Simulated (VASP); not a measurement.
# Cl (Pm-3m) in VASP: a series of runs

Runs on Cl. Level: PBE. Tasks: single point, relaxation of cell and atoms.

Everything below comes from runs of VASP 6.6.1. Logs are shortened: lines on timing, memory, paths and dates and some standing lists are left out, and cuts for length are marked.

**1. The cell of the first run**

The structure is cubic, space group Pm-3m (No. 221). Conventional cell: a = 2.117 Å, b = 2.117 Å, c = 2.117 Å, α = 90.00°, β = 90.00°, γ = 90.00°. Within 2.8 Å of Cl (site symmetry m-3m) lie 6 Cl at 2.12 Å.

**2. Single point, PBE**

INCAR

```
SYSTEM = Cl
  PREC = Accurate
  ENCUT = 500
  EDIFF = 1E-6
  ISMEAR = -1
  SIGMA = 0.1
  LREAL = .False.
  LASPH = .True.
  NELM = 120
  ALGO = Normal
  ISIF = 2
  LWAVE = .False.
  LCHARG = .False.
  GGA = PE
  NBANDS = 10
  GGA_COMPAT = .False.
```

KPOINTS

```
regular mesh
0
Gamma
  18 18 18
  0 0 0
```

POSCAR

```
Cl
1.0
    2.1171127337      0.0000000000      0.0000000000
    0.0000000000      2.1171127337      0.0000000000
    0.0000000000      0.0000000000      2.1171127337
Cl
1
Direct
    0.0000000000      0.0000000000      0.0000000000
```

Potentials or basis: VASP PAW PBE potentials, release 64 (Cl).

Command:

```sh
> cat potpaw_PBE.64/Cl/POTCAR > POTCAR
> mpirun -np 1 vasp_std > vasp.out
```

OUTCAR:

```text
SYSTEM = Cl
   PREC = Accurate
   ENCUT = 500
   EDIFF = 1E-6
   ISMEAR = -1
   LREAL = .False.
   LASPH = .True.
   NELM = 120
   ISIF = 2
   GGA = PE

 ion  position               nearest neighbor table
   1  0.000  0.000  0.000-

  LATTYP: Found a simple cubic cell.
 ALAT       =     2.1171127337

  Lattice vectors:

 A1 = (   2.1171127337,   0.0000000000,   0.0000000000)
 A2 = (   0.0000000000,   2.1171127337,   0.0000000000)
 A3 = (   0.0000000000,   0.0000000000,   2.1171127337)

Analysis of symmetry for initial positions (statically):
=====================================================================
 Subroutine PRICEL returns:
 Original cell was already a primitive cell.

 Routine SETGRP: Setting up the symmetry group for a
 simple cubic supercell.

 Subroutine GETGRP returns: Found 48 space group operations
 (whereof 48 operations were pure point group operations)
 out of a pool of 48 trial point group operations.

The static configuration has the point symmetry O_h .

Analysis of symmetry for dynamics (positions and initial velocities):
=====================================================================
 Subroutine PRICEL returns:
 Original cell was already a primitive cell.

 Routine SETGRP: Setting up the symmetry group for a
 simple cubic supercell.

 Subroutine GETGRP returns: Found 48 space group operations
 (whereof 48 operations were pure point group operations)
 out of a pool of 48 trial point group operations.

The dynamic configuration has the point symmetry O_h .

 Subroutine INISYM returns: Found 48 space group operations
 (whereof 48 operations are pure point group operations),
 and found     1 'primitive' translations

----------------------------------------------------------------------------------------

                                     Primitive cell

  volume of cell :       9.4893

  direct lattice vectors                    reciprocal lattice vectors
     2.117112734  0.000000000  0.000000000     0.472341403  0.000000000  0.000000000
     0.000000000  2.117112734  0.000000000     0.000000000  0.472341403  0.000000000
     0.000000000  0.000000000  2.117112734     0.000000000  0.000000000  0.472341403

  length of vectors
     2.117112734  2.117112734  2.117112734     0.472341403  0.472341403  0.472341403

  position of ions in fractional coordinates (direct lattice)
     0.000000000  0.000000000  0.000000000

  ion indices of the primitive-cell ions
   primitive index   ion index
                 1           1

----------------------------------------------------------------------------------------

 KPOINTS: regular mesh

Automatic generation of k-mesh.
 Grid dimensions read from file:
 generate k-points for:   18   18   18

 Generating k-lattice:

  Cartesian coordinates                     Fractional coordinates (reciprocal lattice)
     0.026241189  0.000000000  0.000000000     0.055555556  0.000000000  0.000000000
     0.000000000  0.026241189  0.000000000     0.000000000  0.055555556  0.000000000
     0.000000000  0.000000000  0.026241189     0.000000000  0.000000000  0.055555556

  Length of vectors
     0.026241189  0.026241189  0.026241189

  Shift w.r.t. Gamma in fractional coordinates (k-lattice)
     0.000000000  0.000000000  0.000000000

 Subroutine IBZKPT returns following result:
 ===========================================

 Found    220 irreducible k-points:

 Following reciprocal coordinates:
            Coordinates               Weight
  0.000000  0.000000  0.000000      1.000000
  0.055556  0.000000  0.000000      6.000000
  0.111111  0.000000  0.000000      6.000000
  0.166667  0.000000  0.000000      6.000000
  0.222222  0.000000  0.000000      6.000000
  0.277778  0.000000  0.000000      6.000000
[... 16 lines left out ...]
  0.277778  0.111111  0.000000     24.000000
  0.333333  0.111111  0.000000     24.000000
 [... further k-points ...]
   k-points           NKPTS =    220   k-points in BZ     NKDIM =    220   number of bands    NBANDS=     10
   number of dos      NEDOS =    301   number of ions     NIONS =      1
   total plane-waves  NPLWV =   4096
   dimension x,y,z NGX =    16 NGY =   16 NGZ =   16
   dimension x,y,z NGXF=    32 NGYF=   32 NGZF=   32
   ions per type =               1
   NGX,Y,Z   is equivalent  to a cutoff of  12.56, 12.56, 12.56 a.u.
   NGXF,Y,Z  is equivalent  to a cutoff of  25.13, 25.13, 25.13 a.u.
 SYSTEM =  Cl
   PREC   = accura    normal or accurate (medium, high low for compatibility)
   ISTART =      0    job   : 0-new  1-cont  2-samecut
   ICHARG =      2    charge: 1-file 2-atom 10-const
   ISPIN  =      1    spin polarized calculation?
   LNONCOLLINEAR =      F non collinear calculations
   LSORBIT =      F    spin-orbit coupling
   LASPH  =      T    aspherical Exc in radial PAW
   ENCUT  =  500.0 eV  36.75 Ry    6.06 a.u.   3.86  3.86  3.86*2*pi/ulx,y,z
   NELM   =    120;   NELMIN=  2; NELMDL= -5     # of ELM steps
   EDIFF  = 0.1E-05   stopping-criterion for ELM
   LREAL  =      F    real-space projection
   EDIFFG = 0.1E-04   stopping-criterion for IOM
   NSW    =      0    number of steps for IOM
   IBRION =     -1    ionic relax: 0-MD 1-quasi-New 2-CG
   NFREE  =      0    steps in history (QN), initial steepest desc. (CG)
   ISIF   =      2    stress and relaxation
   ISYM   =      2    0-nonsym 1-usesym 2-fastsym
   POTIM  = 0.5000    time-step for ionic-motion
   TEBEG  =    0.0;   TEEND  =   0.0 temperature during run
   PSTRESS=    0.0 pullay stress
   NELECT =       7.0000    total number of electrons
   NUPDOWN=      -1.0000    fix difference up-down
   EMIN   =  10.00;   EMAX   =-10.00  energy-range for DOS
   EFERMI =   0.00;   METHOD = LEGACY
   ISMEAR =    -1;   SIGMA  =   0.10  broadening in eV -4-tet -1-fermi 0-gaus
   EFERMI_NEDOS =   21; number of points for ismear=-14 and -15
   IALGO  =     38    algorithm
   IMIX   =      4    mixing-type and parameters
     AMIX     =   0.40;   BMIX     =  1.00
     AMIX_MAG =   1.60;   BMIX_MAG =  1.00
  volume/ion in A,a.u.               =       9.49        64.04
  Fermi-wavevector in a.u.,A,eV,Ry     =   1.479211  2.795304 29.770443  2.188066
  Thomas-Fermi vector in A             =   2.593397
   LORBIT       =      0    0 simple, 1 ext, 2 COOP (PROOUT), +10 PAW based schemes
   GGA     = PE    functional components
   LHFCALC =     F    Hartree Fock is set to
   AEXX    =    0.0000 exact exchange contribution
   IVDW    =     0    specifies the selected vdW correction
   LEPSILON=     F    determine dielectric tensor
   LRPA    =     F    only Hartree local field effects (RPA)
 non-spin polarized calculation
  energy-cutoff  :      500.00
  volume of cell :        9.49
 maximum number of plane-waves:       280
 NGX is ok and might be reduce to    16

 number of electron       6.9999995 magnetization

 Free energy of the ion-electron system (eV)
  ---------------------------------------------------
  ext. energy  EPLUGINS =         0.00000000
  ---------------------------------------------------
  free energy    TOTEN  =         3.52995241 eV

  energy without entropy =        3.54337599  energy(sigma->0) =        3.53666420

 E-fermi :  17.5168     XC(G=0): -13.6849

 val. band max:       17.4816919349   @ k =   0.4444   0.3333   0.1667
 cond. band min:      17.5193944910   @ k =   0.3889   0.3889   0.1667
 fundamental gap:      0.0377025561
 Fermi energy:        17.5167805436

 k-point     1 :       0.0000    0.0000    0.0000
  band No.  band energies     occupation
      1      -9.9044      2.00000
      2      17.1273      1.96013
      3      17.1273      1.96013
      4      17.1273      1.96013
      5      22.2016      0.00000
      6      22.2016      0.00000
      7      30.9172      0.00000
      8      45.0156      0.00000
      9      45.0156      0.00000
     10      45.0156      0.00000

 k-point     2 :       0.0556    0.0000    0.0000
  band No.  band energies     occupation
      1      -9.8157      2.00000
      2      15.9289      2.00000
      3      17.1915      1.92554
      4      17.1915      1.92554
      5      22.2728      0.00000
      6      23.3409      0.00000
      7      31.1787      0.00000
      8      44.2529      0.00000
      9      44.2529      0.00000
     10      45.0647      0.00000

 k-point     3 :       0.1111    0.0000    0.0000
  band No.  band energies     occupation
      1      -9.5508      2.00000
      2      13.6674      2.00000
      3      17.3817      1.58854
      4      17.3817      1.58854
      5      22.4831      0.00000
      6      25.3506      0.00000
      7      32.0196      0.00000
      8      42.4841      0.00000
      9      42.4841      0.00000
     10      45.2083      0.00000

 k-point     4 :       0.1667    0.0000    0.0000
  band No.  band energies     occupation
      1      -9.1134      2.00000
      2      11.2474      2.00000
      3      17.6896      0.30162
      4      17.6896      0.30162
      5      22.8222      0.00000
      6      27.1824      0.00000
      7      33.5150      0.00000
      8      40.3855      0.00000
      9      40.3855      0.00000
     10      45.4356      0.00000
[... 222 lines left out ...]
 k-point    22 :       0.2222    0.1111    0.0000
  band No.  band energies     occupation
      1      -8.1589      2.00000
      2       9.1493      2.00000
      3      14.8972      2.00000
      4      18.3487      0.00049
      5      25.3664      0.00000
      6      30.3426      0.00000
      7      33.7581      0.00000
      8      37.8686      0.00000
      9      38.5316      0.00000
     10      43.3535      0.00000

 k-point    23 :       0.2778    0.1111    0.0000
  band No.  band energies     occupation
      1      -7.4080      2.00000
      2       6.9430      2.00000
      3      15.4285      2.00000
      4      18.8301      0.00000
      5      25.9523      0.00000
      6      30.7455      0.00000
      7      33.4702      0.00000
      8      36.6054      0.00000
      9      38.8309      0.00000
     10      43.7422      0.00000

 k-point    24 :       0.3333    0.1111    0.0000
  band No.  band energies     occupation
      1      -6.5373      2.00000
      2       4.9174      2.00000
      3      16.0116      2.00000
      4      19.3415      0.00000
      5      26.5522      0.00000
      6      29.9536      0.00000
      7      33.8896      0.00000
      8      34.9350      0.00000
      9      39.4601      0.00000
     10      44.1391      0.00000

 [... further k-points ...]

------------------------ aborting loop because EDIFF is reached ----------------------------------------

  FORCE on cell =-STRESS in cart. coord.  units (eV):
  Direction    XX          YY          ZZ          XY          YZ          ZX
  --------------------------------------------------------------------------------------
  -------------------------------------------------------------------------------------
  Total       12.4821932     12.4821932     12.4821932     -0.0000000     -0.0000000     -0.0000000
  in kB     2107.5094496   2107.5094496   2107.5094496     -0.0000000     -0.0000000     -0.0000000
  external PRESSURE =    2107.5094496 kB  Pullay stress =       0.0000000 kB

 VOLUME and BASIS-vectors are now :
 -----------------------------------------------------------------------------
  energy-cutoff  :      500.00
  volume of cell :        9.49
      direct lattice vectors                 reciprocal lattice vectors
     2.117112734  0.000000000  0.000000000     0.472341403  0.000000000  0.000000000
     0.000000000  2.117112734  0.000000000     0.000000000  0.472341403  0.000000000
     0.000000000  0.000000000  2.117112734     0.000000000  0.000000000  0.472341403

 POSITION                                       TOTAL-FORCE (eV/Angst)
 -----------------------------------------------------------------------------------
      0.00000      0.00000      0.00000         0.000000      0.000000      0.000000
 -----------------------------------------------------------------------------------
    total drift:                                0.000000     -0.000000     -0.000000

  FREE ENERGIE OF THE ION-ELECTRON SYSTEM (eV)
  ---------------------------------------------------
  free  energy   TOTEN  =         3.5299524149 eV

  energy  without entropy=        3.5433759943  energy(sigma->0) =        3.53666420
```

It took 14 s on 1 thread of Intel Xeon 8481C, shared host; peak memory 0.12 GiB.

What came out:

| Property | Result |
| --- | --- |
| Free energy | 3.5300 eV |
| Pressure | 210.8 GPa |
| Band gap on the k mesh | zero (an odd number of electrons rules out a gap without spin polarisation) |

Caveat: the cell stands under pressure; an odd number of electrons without spin polarisation forces a metal; a magnetic or distorted state may lie lower.

**3. Relaxation of cell and atoms, PBE, target pressure 210 GPa, at which the enthalpy is minimised**

This run uses another cell than the first one, of 9.02 Å³/atom.

INCAR

```
ALGO     = Normal         # electronic algorithm
EDIFF    = 1E-7           # SCF threshold, eV
EDIFFG   = -0.005         # ionic threshold
ENCUT    = 500            # plane-wave cutoff, eV
GGA      = PE             # functional
GGA_COMPAT= False        
IBRION   = 2              # ionic algorithm
ISIF     = 3              # what is computed and relaxed
ISMEAR   = -1             # smearing method
LASPH    = True           # aspherical terms in the spheres
LCHARG   = False          # write CHGCAR
LREAL    = False          # projectors in reciprocal space
LWAVE    = False          # write WAVECAR
NELM     = 120            # most SCF steps
NELMIN   = 4            
NSW      = 60             # ionic steps
PREC     = Accurate       # precision mode
PSTRESS  = 2100.0       
SIGMA    = 0.1            # smearing width, eV
```

KPOINTS

```
k-points
0
Gamma
  18 18 18
```

POSCAR

```
Cl
1.0
    2.0818554812      0.0000000000      0.0000000000
    0.0000000000      2.0818554812      0.0000000000
    0.0000000000      0.0000000000      2.0818554812
Cl
1
Direct
    0.0000000000      0.0000000000      0.0000000000
```

Potentials or basis: VASP PAW PBE potentials, release 64 (Cl).

Command:

```sh
> cat potpaw_PBE.64/Cl/POTCAR > POTCAR
> mpirun -np 1 vasp_std > vasp.out
```

Wall time 14 s (1 thread of Intel Xeon 8481C, shared host); peak memory 0.12 GiB.

The run converged. Its results:

| Quantity | Value |
| --- | --- |
| Free energy | 3.5107 eV |
| Relaxed volume | 9.50 Å³/atom |
| Relaxed cell | a = 2.118 Å, b = 2.118 Å, c = 2.118 Å, α = 90.00°, β = 90.00°, γ = 90.00° |
| Space group after relaxing (to 0.1 Å) | Pm-3m (No. 221) |
| Energy change on relaxing (the run minimises the enthalpy) | -672.3 meV/atom |
| Ionic steps | 4 |
| Pressure after relaxing | 209.9 GPa |
| Band gap on the k mesh | zero (an odd number of electrons rules out a gap without spin polarisation) |

Step by step:
```
step  energy change (eV)  largest force (eV/Å)  pressure (GPa)  volume (Å³)
   1              0.0000                0.0000          237.97         9.02
   2             -2.5549                0.0000          141.77        11.24
   3             -0.7543                0.0000          206.61         9.57
   4             -0.6723                0.0000          209.92         9.50
```

Final structure:
```cif
data_structure
_symmetry_space_group_name_H-M 'P 1'
_symmetry_Int_Tables_number 1
_cell_length_a 2.1183
_cell_length_b 2.1183
_cell_length_c 2.1183
_cell_angle_alpha 90.000
_cell_angle_beta 90.000
_cell_angle_gamma 90.000
_cell_volume 9.50
loop_
_atom_site_label
_atom_site_type_symbol
_atom_site_fract_x
_atom_site_fract_y
_atom_site_fract_z
_atom_site_occupancy
Cl1 Cl 0.00000 0.00000 0.00000 1
```

Levels at points of the mesh, in eV from the Fermi level:
| k point | band 1 | band 2 | band 3 | band 4 | band 5 | band 6 | band 7 |
| --- | --- | --- | --- | --- | --- | --- | --- |
| (0.00, 0.00, 0.00) | -27.39 | -0.39 | -0.39 | -0.39 | 4.70 | 4.70 | 13.38 |
| (0.50, 0.00, 0.00) | -22.29 | -16.49 | 2.53 | 2.53 | 7.84 | 14.66 | 14.66 |
| (0.50, 0.50, 0.00) | -16.89 | -12.58 | -12.58 | -2.43 | 5.17 | 16.91 | 17.80 |
| (0.50, 0.50, 0.50) | -10.55 | -9.13 | -9.13 | -9.13 | 2.27 | 2.27 | 2.27 |

Caveat: the cell is relaxed towards a set pressure, so the run minimises the enthalpy, not the energy; an odd number of electrons without spin polarisation forces a metal; a magnetic or distorted state may lie lower.

The gap in the log of VASP goes by the Fermi energy; the results here count the filled bands.